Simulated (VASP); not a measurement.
# TaS2 in VASP: single point with HSE06

Aim: the single point of TaS2 with HSE06.

Program: VASP 6.6.1. These are calculated values, not measurements. Logs are shortened: lines on timing, memory, paths and dates and some standing lists are left out, and cuts for length are marked.

### 1 The cell of the first run

The cell holds a slab with vacuum, 3 atoms: a = 3.268 Å, b = 3.268 Å, c = 24.680 Å, α = 90.00°, β = 90.00°, γ = 120.00°.

### 2 Single point, HSE06

Contents of POSCAR:

```
TaS2
1.0
    3.2678453115      0.0000000000      0.0000000000
   -1.6339226558      2.8300370554      0.0000000000
    0.0000000000      0.0000000000     24.6800000000
S Ta
2 1
Direct
    0.3333333333      0.6666666667      0.5632343893
    0.3333333333      0.6666666667      0.6901246353
    0.6666666667      0.3333333333      0.6266393002
```

Contents of INCAR.step1:

```
SYSTEM = TaS2
  PREC = Accurate
  ENCUT = 400
  EDIFF = 1E-5
  ISMEAR = 0
  SIGMA = 0.04
  LREAL = .FALSE.
  LASPH = .TRUE.
  NELM = 120
  ALGO = Normal
  ISIF = 2
  LWAVE = .TRUE.
  LCHARG = .FALSE.
  LDIPOL = .TRUE.
  IDIPOL = 3
  DIPOL = 0.5 0.5 0.627
  GGA = PE
  NBANDS = 18
  GGA_COMPAT = .FALSE.
  NELMDL = -8
```

Contents of INCAR.step2:

```
SYSTEM = TaS2
  PREC = Accurate
  ENCUT = 400
  EDIFF = 1E-6
  ISMEAR = 0
  SIGMA = 0.04
  LREAL = .FALSE.
  LASPH = .TRUE.
  NELM = 120
  ALGO = Normal
  ISIF = 2
  LWAVE = .FALSE.
  LCHARG = .FALSE.
  LDIPOL = .TRUE.
  IDIPOL = 3
  DIPOL = 0.5 0.5 0.627
  GGA = PE
  LHFCALC = .TRUE.
  HFSCREEN = 0.2079
  PRECFOCK = Normal
  ISTART = 1
  NBANDS = 18
  GGA_COMPAT = .FALSE.
```

Contents of KPOINTS:

```
Automatic mesh
0
G
  6 6 1
  0 0 0
```

Potentials or basis: VASP PAW PBE potentials, release 64 (S, Ta_pv).

On the command line:

```sh
> cat potpaw_PBE.64/S/POTCAR potpaw_PBE.64/Ta_pv/POTCAR > POTCAR
> cp INCAR.step1 INCAR
> mpirun -np 1 vasp_std > vasp.out
> cp INCAR.step2 INCAR
> mpirun -np 1 vasp_std > vasp.out
```

OUTCAR:

```text
SYSTEM = TaS2
   PREC = Accurate
   ENCUT = 400
   EDIFF = 1E-6
   ISMEAR = 0
   LREAL = .FALSE.
   LASPH = .TRUE.
   NELM = 120
   ISIF = 2
   GGA = PE
   LHFCALC = .TRUE.
   HFSCREEN = 0.2079
   PRECFOCK = Normal
   ISTART = 1

 ion  position               nearest neighbor table
   1  0.333  0.667  0.563-   3 2.45   3 2.45   3 2.45
   2  0.333  0.667  0.690-   3 2.45   3 2.45   3 2.45
   3  0.667  0.333  0.627-   1 2.45   1 2.45   1 2.45   2 2.45   2 2.45   2 2.45

  LATTYP: Found a hexagonal cell.
 ALAT       =     3.2678453115
 C/A-ratio  =     7.5523770703

  Lattice vectors:

 A1 = (   3.2678453115,   0.0000000000,   0.0000000000)
 A2 = (  -1.6339226558,   2.8300370554,   0.0000000000)
 A3 = (   0.0000000000,   0.0000000000,  24.6800000000)

Analysis of symmetry for initial positions (statically):
=====================================================================
 Subroutine PRICEL returns:
 Original cell was already a primitive cell.

 Routine SETGRP: Setting up the symmetry group for a
 hexagonal supercell.

 Subroutine GETGRP returns: Found  6 space group operations
 (whereof  6 operations were pure point group operations)
 out of a pool of 24 trial point group operations.

The static configuration has the point symmetry C_3v.

Analysis of symmetry for dynamics (positions and initial velocities):
=====================================================================
 Subroutine PRICEL returns:
 Original cell was already a primitive cell.

 Routine SETGRP: Setting up the symmetry group for a
 hexagonal supercell.

 Subroutine GETGRP returns: Found  6 space group operations
 (whereof  6 operations were pure point group operations)
 out of a pool of 24 trial point group operations.

The dynamic configuration has the point symmetry C_3v.

 Subroutine INISYM returns: Found  6 space group operations
 (whereof  6 operations are pure point group operations),
 and found     1 'primitive' translations

----------------------------------------------------------------------------------------

                                     Primitive cell

  volume of cell :     228.2437

  direct lattice vectors                    reciprocal lattice vectors
     3.267845311  0.000000000  0.000000000     0.306012037  0.176676132  0.000000000
    -1.633922656  2.830037055  0.000000000     0.000000000  0.353352264  0.000000000
     0.000000000  0.000000000 24.680000000     0.000000000  0.000000000  0.040518639

  length of vectors
     3.267845311  3.267845312 24.680000000     0.353352264  0.353352264  0.040518639

  position of ions in fractional coordinates (direct lattice)
     0.333333333  0.666666667  0.563234389
     0.333333333  0.666666667  0.690124635
     0.666666667  0.333333333  0.626639300

  ion indices of the primitive-cell ions
   primitive index   ion index
                 1           1
                 2           2
                 3           3

----------------------------------------------------------------------------------------

 KPOINTS: Automatic mesh

Automatic generation of k-mesh.
 Grid dimensions read from file:
 generate k-points for:    6    6    1

 Generating k-lattice:

  Cartesian coordinates                     Fractional coordinates (reciprocal lattice)
     0.051002006  0.029446022  0.000000000     0.166666667 -0.000000000  0.000000000
     0.000000000  0.058892044  0.000000000     0.000000000  0.166666667  0.000000000
     0.000000000  0.000000000  0.040518639     0.000000000  0.000000000  1.000000000

  Length of vectors
     0.058892044  0.058892044  0.040518639

  Shift w.r.t. Gamma in fractional coordinates (k-lattice)
     0.000000000  0.000000000  0.000000000

 Subroutine IBZKPT returns following result:
 ===========================================

 Found      7 irreducible k-points:

 Following reciprocal coordinates:
            Coordinates               Weight
  0.000000  0.000000  0.000000      1.000000
  0.166667 -0.000000  0.000000      6.000000
  0.333333 -0.000000  0.000000      6.000000
  0.500000 -0.000000  0.000000      3.000000
  0.166667  0.166667  0.000000      6.000000
  0.333333  0.166667  0.000000     12.000000
  0.333333  0.333333  0.000000      2.000000
   k-points           NKPTS =      7   k-points in BZ     NKDIM =     36   number of bands    NBANDS=     18
   number of dos      NEDOS =    301   number of ions     NIONS =      3
   total plane-waves  NPLWV =  93312
   dimension x,y,z NGX =    24 NGY =   24 NGZ =  162
   dimension x,y,z NGXF=    48 NGYF=   48 NGZF=  324
   ions per type =               2   1
   NGX,Y,Z   is equivalent  to a cutoff of  12.21, 12.21, 10.91 a.u.
   NGXF,Y,Z  is equivalent  to a cutoff of  24.42, 24.42, 21.82 a.u.
 SYSTEM =  TaS2
   PREC   = accura    normal or accurate (medium, high low for compatibility)
   ISTART =      1    job   : 0-new  1-cont  2-samecut
   ICHARG =      0    charge: 1-file 2-atom 10-const
   ISPIN  =      1    spin polarized calculation?
   LNONCOLLINEAR =      F non collinear calculations
   LSORBIT =      F    spin-orbit coupling
   LASPH  =      T    aspherical Exc in radial PAW
   ENCUT  =  400.0 eV  29.40 Ry    5.42 a.u.   5.33  5.33 40.25*2*pi/ulx,y,z
   NELM   =    120;   NELMIN=  2; NELMDL=  0     # of ELM steps
   EDIFF  = 0.1E-05   stopping-criterion for ELM
   LREAL  =      F    real-space projection
   EDIFFG = 0.1E-04   stopping-criterion for IOM
   NSW    =      0    number of steps for IOM
   IBRION =     -1    ionic relax: 0-MD 1-quasi-New 2-CG
   NFREE  =      0    steps in history (QN), initial steepest desc. (CG)
   ISIF   =      2    stress and relaxation
   ISYM   =      3    0-nonsym 1-usesym 2-fastsym
   POTIM  = 0.5000    time-step for ionic-motion
   TEBEG  =    0.0;   TEEND  =   0.0 temperature during run
   PSTRESS=    0.0 pullay stress
   NELECT =      23.0000    total number of electrons
   NUPDOWN=      -1.0000    fix difference up-down
   EMIN   =  10.00;   EMAX   =-10.00  energy-range for DOS
   EFERMI =   0.00;   METHOD = LEGACY
   ISMEAR =     0;   SIGMA  =   0.04  broadening in eV -4-tet -1-fermi 0-gaus
   EFERMI_NEDOS =   21; number of points for ismear=-14 and -15
   IALGO  =     38    algorithm
   IMIX   =      1    mixing-type and parameters
     AMIX     =   0.40;   BMIX     =  1.00
     AMIX_MAG =   1.60;   BMIX_MAG =  1.00
  volume/ion in A,a.u.               =      76.08       513.42
  Fermi-wavevector in a.u.,A,eV,Ry     =   0.761818  1.439627  7.896366  0.580367
  Thomas-Fermi vector in A             =   1.861142
   LORBIT       =      0    0 simple, 1 ext, 2 COOP (PROOUT), +10 PAW based schemes
   GGA     = PE    functional components
   LHFCALC =     T    Hartree Fock is set to
   PRECFOCK=normal    Normal, Fast or Accurate (Low or Medium for compatibility)
   ENCUT4O =  -1.0   cutoff for four orbital integrals eV
   NKREDX  =     1    reduce k-point grid by
   NKREDY  =     1    reduce k-point grid by
   NKREDZ  =     1    reduce k-point grid by
   AEXX    =    0.2500 exact exchange contribution
   HFSCREEN=    0.2079 screening length (either q_TF or 0.3 A-1)
   HFSCREENC=   0.2079 screening length for correlation (either q_TF or 0.3 A-1)
   ENCUTFOCK=  -1.0 apply spherical cutoff to Coloumb kernel
   IVDW    =     0    specifies the selected vdW correction
   LEPSILON=     F    determine dielectric tensor
   LRPA    =     F    only Hartree local field effects (RPA)
 non-spin polarized calculation
 Gauss-broadening in eV      SIGMA  =   0.04
  energy-cutoff  :      400.00
  volume of cell :      228.24
 maximum number of plane-waves:      4197
 NGX is ok and might be reduce to    24
  NGX = 16; NGY = 16; NGZ =126

 number of electron      22.9999995 magnetization

 dipolmoment           0.000000      0.000000      0.000237 electrons x Angstroem

 Free energy of the ion-electron system (eV)
  ---------------------------------------------------
  ext. energy  EPLUGINS =         0.00000000
  ---------------------------------------------------
  free energy    TOTEN  =       -27.33251778 eV

  energy without entropy =      -27.32652544  energy(sigma->0) =      -27.32952161

 E-fermi :  -3.3030     XC(G=0):  -2.4871

 val. band max:       -3.4271157619   @ k =   0.1667   0.1667   0.0000
 cond. band min:      -3.2838965280   @ k =   0.3333   0.1667   0.0000
 fundamental gap:      0.1432192339
 Fermi energy:        -3.3029737258

 k-point     1 :       0.0000    0.0000    0.0000
  band No.  band energies     occupation
      1     -40.3899      2.00000
      2     -40.2034      2.00000
      3     -40.2034      2.00000
      4     -19.4317      2.00000
      5     -17.6589      2.00000
      6     -10.0937      2.00000
[... 10 lines left out ...]
     17       2.1061      0.00000
     18       2.5493      0.00000

 k-point     2 :       0.1667   -0.0000    0.0000
  band No.  band energies     occupation
      1     -40.3693      2.00000
      2     -40.3161      2.00000
      3     -40.2287      2.00000
      4     -18.9813      2.00000
      5     -17.5242      2.00000
      6      -9.5743      2.00000
[... 10 lines left out ...]
     17       2.9990      0.00000
     18       3.0765      0.00000

 k-point     3 :       0.3333   -0.0000    0.0000
  band No.  band energies     occupation
      1     -40.5353      2.00000
      2     -40.3273      2.00000
      3     -40.2789      2.00000
      4     -17.9524      2.00000
      5     -17.2218      2.00000
      6      -9.4984      2.00000
[... 10 lines left out ...]
     17       4.0691      0.00000
     18       4.4141      0.00000

 k-point     4 :       0.5000   -0.0000    0.0000
  band No.  band energies     occupation
      1     -40.6420      2.00000
      2     -40.3060      2.00000
      3     -40.3037      2.00000
      4     -17.3296      2.00000
      5     -17.0487      2.00000
      6     -10.2588      2.00000
[... 10 lines left out ...]
     17       2.8363      0.00000
     18       5.2675      0.00000

 k-point     5 :       0.1667    0.1667    0.0000
  band No.  band energies     occupation
      1     -40.4604      2.00000
      2     -40.3380      2.00000
      3     -40.2880      2.00000
      4     -18.2327      2.00000
      5     -17.2986      2.00000
      6      -8.9759      2.00000
[... 10 lines left out ...]
     17       3.9805      0.00000
     18       4.0610      0.00000

 k-point     6 :       0.3333    0.1667    0.0000
  band No.  band energies     occupation
      1     -40.5874      2.00000
      2     -40.3617      2.00000
      3     -40.3062      2.00000
      4     -17.3475      2.00000
      5     -17.0305      2.00000
      6      -9.6843      2.00000
[... 10 lines left out ...]
     17       4.0401      0.00000
     18       5.5593      0.00000

 k-point     7 :       0.3333    0.3333    0.0000
  band No.  band energies     occupation
      1     -40.5336      2.00000
      2     -40.4847      2.00000
      3     -40.2956      2.00000
      4     -17.0251      2.00000
      5     -16.9101      2.00000
      6      -9.4028      2.00000
[... 10 lines left out ...]
     17       4.5432      0.00000
     18       4.7181      0.00000

------------------------ aborting loop because EDIFF is reached ----------------------------------------

 vacuum level on the upper side and lower side of the slab       (xc-potential included)         0.003        -0.001

  FORCE on cell =-STRESS in cart. coord.  units (eV):
  Direction    XX          YY          ZZ          XY          YZ          ZX
  --------------------------------------------------------------------------------------
  -------------------------------------------------------------------------------------
  Total        1.4026118      1.4026118     -0.0508022     -0.0000000      0.0000000      0.0000000
  in kB        9.8457613      9.8457613     -0.3566106     -0.0000000      0.0000000      0.0000000
  external PRESSURE =       6.4449707 kB  Pullay stress =       0.0000000 kB

 VOLUME and BASIS-vectors are now :
 -----------------------------------------------------------------------------
  energy-cutoff  :      400.00
  volume of cell :      228.24
      direct lattice vectors                 reciprocal lattice vectors
     3.267845311  0.000000000  0.000000000     0.306012037  0.176676132  0.000000000
    -1.633922656  2.830037055  0.000000000     0.000000000  0.353352264  0.000000000
     0.000000000  0.000000000 24.680000000     0.000000000  0.000000000  0.040518639

 POSITION                                       TOTAL-FORCE (eV/Angst)
 -----------------------------------------------------------------------------------
     -0.00000      1.88669     13.90062        -0.000000      0.000000     -0.010226
     -0.00000      1.88669     17.03228         0.000000     -0.000000     -0.016943
      1.63392      0.94335     15.46546         0.000000      0.000000      0.027169
 -----------------------------------------------------------------------------------
    total drift:                                0.000000     -0.000000      0.000277

  FREE ENERGIE OF THE ION-ELECTRON SYSTEM (eV)
  ---------------------------------------------------
  free  energy   TOTEN  =       -27.3325177754 eV

  energy  without entropy=      -27.3265254400  energy(sigma->0) =      -27.32952161

 vacuum level on the upper side and lower side of the slab         2.672         2.668
```

Run time: 30 min. Hardware: 1 thread of Oxide Virtual Turin-like, shared host; peak memory 0.36 GiB.

Results:

```
Free energy            : -27.3325 eV
Largest force          : 0.027 eV/Å
Band gap on the k mesh : zero (an odd number of electrons rules out a gap without spin polarisation)
```

Forces in eV/Å, atoms in the order of the input:
```
S    0.000  0.000 -0.010
S    0.000  0.000 -0.017
Ta   0.000  0.000  0.027
```

Levels at points of the mesh, in eV from the Fermi level:
| k point | band 9 | band 10 | band 11 | band 12 | band 13 | band 14 |
| --- | --- | --- | --- | --- | --- | --- |
| (0.00, 0.00, 0.00) | -2.29 | -1.70 | -1.70 | 1.16 | 3.88 | 3.88 |
| (0.50, 0.00, 0.00) | -3.64 | -2.31 | -1.67 | -0.51 | 4.48 | 4.92 |

Caveat: the k points lie up to 0.37 Å⁻¹ apart, too coarse for converged energies and pressures of a metal; the PAW data sets were made with another functional, which shifts forces and pressure a little; spin-orbit coupling is left out, which moves the levels of the heavy elements; an odd number of electrons without spin polarisation forces a metal; a magnetic or distorted state may lie lower.

The gap in the log of VASP goes by the Fermi energy; the results here count the filled bands.